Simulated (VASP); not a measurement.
# W3N4 (Pm-3m) in VASP: a series of runs, part 2 of 2

VASP 6.6.1. The steps go on from the part before.

## (4) Single point, PBE

File INCAR:

```
  PREC = Accurate
  ENCUT = 600
  EDIFF = 1E-6
  ISMEAR = 0
  SIGMA = 0.01
  LREAL = False
  LASPH = True
  NELM = 120
  ALGO = Normal
  ISIF = 2
  LWAVE = False
  LCHARG = True
  GGA = PE
  LELF = True
  LVHAR = True
  NBANDS = 40
  GGA_COMPAT = False
```

File KPOINTS:

```
regular mesh
0
Gamma
  5 5 5
```

File POSCAR:

```
W3N4
1.0
    4.1220000000      0.0000000000      0.0000000000
    0.0000000000      4.1220000000      0.0000000000
    0.0000000000      0.0000000000      4.1220000000
W N
3 4
Direct
    0.5000000000      0.5000000000      0.0000000000
    0.0000000000      0.5000000000      0.5000000000
    0.5000000000      0.0000000000      0.5000000000
    0.5000000000      0.5000000000      0.5000000000
    0.5000000000      0.0000000000      0.0000000000
    0.0000000000      0.5000000000      0.0000000000
    0.0000000000      0.0000000000      0.5000000000
```

Potentials or basis: VASP PAW PBE potentials, release 64 (W_sv, N).

On the command line:

```console
$ cat potpaw_PBE.64/W_sv/POTCAR potpaw_PBE.64/N/POTCAR > POTCAR
$ mpirun -np 1 vasp_std > vasp.out
```

OUTCAR:

```text
PREC = Accurate
   ENCUT = 600
   EDIFF = 1E-6
   ISMEAR = 0
   LREAL = False
   LASPH = True
   NELM = 120
   ISIF = 2
   GGA = PE

 ion  position               nearest neighbor table
   1  0.500  0.500  0.000-   4 2.06   5 2.06   6 2.06   4 2.06   5 2.06   6 2.06   3 2.91   3 2.91
                             3 2.91   2 2.91   3 2.91   2 2.91   2 2.91   2 2.91
   2  0.000  0.500  0.500-   4 2.06   6 2.06   7 2.06   6 2.06   7 2.06   4 2.06   3 2.91   3 2.91
                             1 2.91   1 2.91   3 2.91   1 2.91   1 2.91   3 2.91
   3  0.500  0.000  0.500-   4 2.06   5 2.06   7 2.06   5 2.06   4 2.06   7 2.06   2 2.91   1 2.91
                             2 2.91   1 2.91   1 2.91   2 2.91   1 2.91   2 2.91
   4  0.500  0.500  0.500-   1 2.06   2 2.06   3 2.06   1 2.06   3 2.06   2 2.06
   5  0.500  0.000  0.000-   1 2.06   3 2.06   3 2.06   1 2.06
   6  0.000  0.500  0.000-   1 2.06   2 2.06   2 2.06   1 2.06
   7  0.000  0.000  0.500-   2 2.06   3 2.06   2 2.06   3 2.06

  LATTYP: Found a simple cubic cell.
 ALAT       =     4.1220000000

  Lattice vectors:

 A1 = (   4.1220000000,   0.0000000000,   0.0000000000)
 A2 = (   0.0000000000,   4.1220000000,   0.0000000000)
 A3 = (   0.0000000000,   0.0000000000,   4.1220000000)

Analysis of symmetry for initial positions (statically):
=====================================================================
 Subroutine PRICEL returns:
 Original cell was already a primitive cell.

 Routine SETGRP: Setting up the symmetry group for a
 simple cubic supercell.

 Subroutine GETGRP returns: Found 48 space group operations
 (whereof 48 operations were pure point group operations)
 out of a pool of 48 trial point group operations.

The static configuration has the point symmetry O_h .

Analysis of symmetry for dynamics (positions and initial velocities):
=====================================================================
 Subroutine PRICEL returns:
 Original cell was already a primitive cell.

 Routine SETGRP: Setting up the symmetry group for a
 simple cubic supercell.

 Subroutine GETGRP returns: Found 48 space group operations
 (whereof 48 operations were pure point group operations)
 out of a pool of 48 trial point group operations.

The dynamic configuration has the point symmetry O_h .

 Subroutine INISYM returns: Found 48 space group operations
 (whereof 48 operations are pure point group operations),
 and found     1 'primitive' translations

----------------------------------------------------------------------------------------

                                     Primitive cell

  volume of cell :      70.0364

  direct lattice vectors                    reciprocal lattice vectors
     4.122000000  0.000000000  0.000000000     0.242600679  0.000000000  0.000000000
     0.000000000  4.122000000  0.000000000     0.000000000  0.242600679  0.000000000
     0.000000000  0.000000000  4.122000000     0.000000000  0.000000000  0.242600679

  length of vectors
     4.122000000  4.122000000  4.122000000     0.242600679  0.242600679  0.242600679

  position of ions in fractional coordinates (direct lattice)
     0.500000000  0.500000000  0.000000000
     0.000000000  0.500000000  0.500000000
     0.500000000  0.000000000  0.500000000
     0.500000000  0.500000000  0.500000000
[... 47 lines left out ...]
  0.400000  0.400000  0.000000     12.000000
  0.200000  0.200000  0.200000      8.000000
  0.400000  0.200000  0.200000     24.000000
  0.400000  0.400000  0.200000     24.000000
  0.400000  0.400000  0.400000      8.000000
   k-points           NKPTS =     10   k-points in BZ     NKDIM =     10   number of bands    NBANDS=     40
   number of dos      NEDOS =    301   number of ions     NIONS =      7
   total plane-waves  NPLWV =  46656
   dimension x,y,z NGX =    36 NGY =   36 NGZ =   36
   dimension x,y,z NGXF=    72 NGYF=   72 NGZF=   72
   ions per type =               3   4
   NGX,Y,Z   is equivalent  to a cutoff of  14.52, 14.52, 14.52 a.u.
   NGXF,Y,Z  is equivalent  to a cutoff of  29.04, 29.04, 29.04 a.u.
 SYSTEM =  unknown system
   PREC   = accura    normal or accurate (medium, high low for compatibility)
   ISTART =      0    job   : 0-new  1-cont  2-samecut
   ICHARG =      2    charge: 1-file 2-atom 10-const
   ISPIN  =      1    spin polarized calculation?
   LNONCOLLINEAR =      F non collinear calculations
   LSORBIT =      F    spin-orbit coupling
   LASPH  =      T    aspherical Exc in radial PAW
   ENCUT  =  600.0 eV  44.10 Ry    6.64 a.u.   8.23  8.23  8.23*2*pi/ulx,y,z
   NELM   =    120;   NELMIN=  2; NELMDL= -5     # of ELM steps
   EDIFF  = 0.1E-05   stopping-criterion for ELM
   LREAL  =      F    real-space projection
   EDIFFG = 0.1E-04   stopping-criterion for IOM
   NSW    =      0    number of steps for IOM
   IBRION =     -1    ionic relax: 0-MD 1-quasi-New 2-CG
   NFREE  =      0    steps in history (QN), initial steepest desc. (CG)
   ISIF   =      2    stress and relaxation
   ISYM   =      2    0-nonsym 1-usesym 2-fastsym
   POTIM  = 0.5000    time-step for ionic-motion
   TEBEG  =    0.0;   TEEND  =   0.0 temperature during run
   PSTRESS=    0.0 pullay stress
   NELECT =      62.0000    total number of electrons
   NUPDOWN=      -1.0000    fix difference up-down
   EMIN   =  10.00;   EMAX   =-10.00  energy-range for DOS
   EFERMI =   0.00;   METHOD = LEGACY
   ISMEAR =     0;   SIGMA  =   0.01  broadening in eV -4-tet -1-fermi 0-gaus
   EFERMI_NEDOS =   21; number of points for ismear=-14 and -15
   IALGO  =     38    algorithm
   IMIX   =      4    mixing-type and parameters
     AMIX     =   0.40;   BMIX     =  1.00
     AMIX_MAG =   1.60;   BMIX_MAG =  1.00
  volume/ion in A,a.u.               =      10.01        67.52
  Fermi-wavevector in a.u.,A,eV,Ry     =   1.571921  2.970500 33.619124  2.470936
  Thomas-Fermi vector in A             =   2.673433
   LORBIT       =      0    0 simple, 1 ext, 2 COOP (PROOUT), +10 PAW based schemes
   GGA     = PE    functional components
   LHFCALC =     F    Hartree Fock is set to
   AEXX    =    0.0000 exact exchange contribution
   IVDW    =     0    specifies the selected vdW correction
   LEPSILON=     F    determine dielectric tensor
   LRPA    =     F    only Hartree local field effects (RPA)
 non-spin polarized calculation
 Gauss-broadening in eV      SIGMA  =   0.01
  energy-cutoff  :      600.00
  volume of cell :       70.04
 maximum number of plane-waves:      2356
 NGX is ok and might be reduce to    36

 number of electron      62.0000002 magnetization

 Free energy of the ion-electron system (eV)
  ---------------------------------------------------
  ext. energy  EPLUGINS =         0.00000000
  ---------------------------------------------------
  free energy    TOTEN  =       -72.34415089 eV

  energy without entropy =      -72.34398128  energy(sigma->0) =      -72.34406608

 E-fermi :  11.6375     XC(G=0): -13.3803

 val. band max:       11.4957554810   @ k =   0.2000   0.0000   0.0000
 cond. band min:      11.6443281927   @ k =   0.4000   0.0000   0.0000
 fundamental gap:      0.1485727116
 Fermi energy:        11.6374874892

 k-point     1 :       0.0000    0.0000    0.0000
  band No.  band energies     occupation
      1     -64.1694      2.00000
      2     -64.0809      2.00000
      3     -64.0809      2.00000
      4     -28.8794      2.00000
      5     -28.8794      2.00000
      6     -28.8794      2.00000
[... 419 lines left out ...]
     39      18.4661      0.00000
     40      18.5273      0.00000

------------------------ aborting loop because EDIFF is reached ----------------------------------------

  FORCE on cell =-STRESS in cart. coord.  units (eV):
  Direction    XX          YY          ZZ          XY          YZ          ZX
  --------------------------------------------------------------------------------------
  -------------------------------------------------------------------------------------
  Total       12.3765006     12.3765006     12.3765006      0.0000000     -0.0000000      0.0000000
  in kB      283.1290863    283.1290863    283.1290863      0.0000000     -0.0000000      0.0000000
  external PRESSURE =     283.1290863 kB  Pullay stress =       0.0000000 kB

 VOLUME and BASIS-vectors are now :
 -----------------------------------------------------------------------------
  energy-cutoff  :      600.00
  volume of cell :       70.04
      direct lattice vectors                 reciprocal lattice vectors
     4.122000000  0.000000000  0.000000000     0.242600679  0.000000000  0.000000000
     0.000000000  4.122000000  0.000000000     0.000000000  0.242600679  0.000000000
     0.000000000  0.000000000  4.122000000     0.000000000  0.000000000  0.242600679

 POSITION                                       TOTAL-FORCE (eV/Angst)
 -----------------------------------------------------------------------------------
      2.06100      2.06100      0.00000         0.000000      0.000000      0.000000
      0.00000      2.06100      2.06100         0.000000      0.000000      0.000000
      2.06100      0.00000      2.06100         0.000000      0.000000      0.000000
      2.06100      2.06100      2.06100         0.000000      0.000000      0.000000
      2.06100      0.00000      0.00000         0.000000      0.000000      0.000000
      0.00000      2.06100      0.00000         0.000000      0.000000      0.000000
      0.00000      0.00000      2.06100         0.000000      0.000000      0.000000
 -----------------------------------------------------------------------------------
    total drift:                                0.000000      0.000000      0.000000

  FREE ENERGIE OF THE ION-ELECTRON SYSTEM (eV)
  ---------------------------------------------------
  free  energy   TOTEN  =       -72.3441508858 eV

  energy  without entropy=      -72.3439812813  energy(sigma->0) =      -72.34406608
```

It took 53 s on 1 thread of Intel Xeon 8481C, shared host; peak memory 0.21 GiB.

Results:

```
Free energy            : -72.3442 eV
Pressure               : 28.3 GPa
Band gap on the k mesh : zero (bands 31 and 32 overlap by 1.92 eV)
```

Caveat: the cell stands under pressure; spin-orbit coupling is left out, which moves the levels of the heavy elements.

## (5) The runs side by side

| smearing | gap on the mesh (eV) | pressure (GPa) |
| --- | --- | --- |
| gaussian 0.4 eV | none | 28.4 |
| gaussian 0.1 eV | none | 28.3 |
| gaussian 0.01 eV | none | 28.3 |

Alike in all rows: task single point; level PBE; potentials or basis VASP PAW PBE potentials, release 64 (W_sv, N); no spin polarisation; cell as given; k mesh 5 × 5 × 5; cutoff (eV) 600.

Caveats: the cell stands under pressure; spin-orbit coupling is left out, which moves the levels of the heavy elements; so wide a smearing shifts energies and pressures (at least some runs).

Absolute energies hang on the potentials; compare differences alone.

The gap in the log of VASP goes by the Fermi energy; the results here count the filled bands.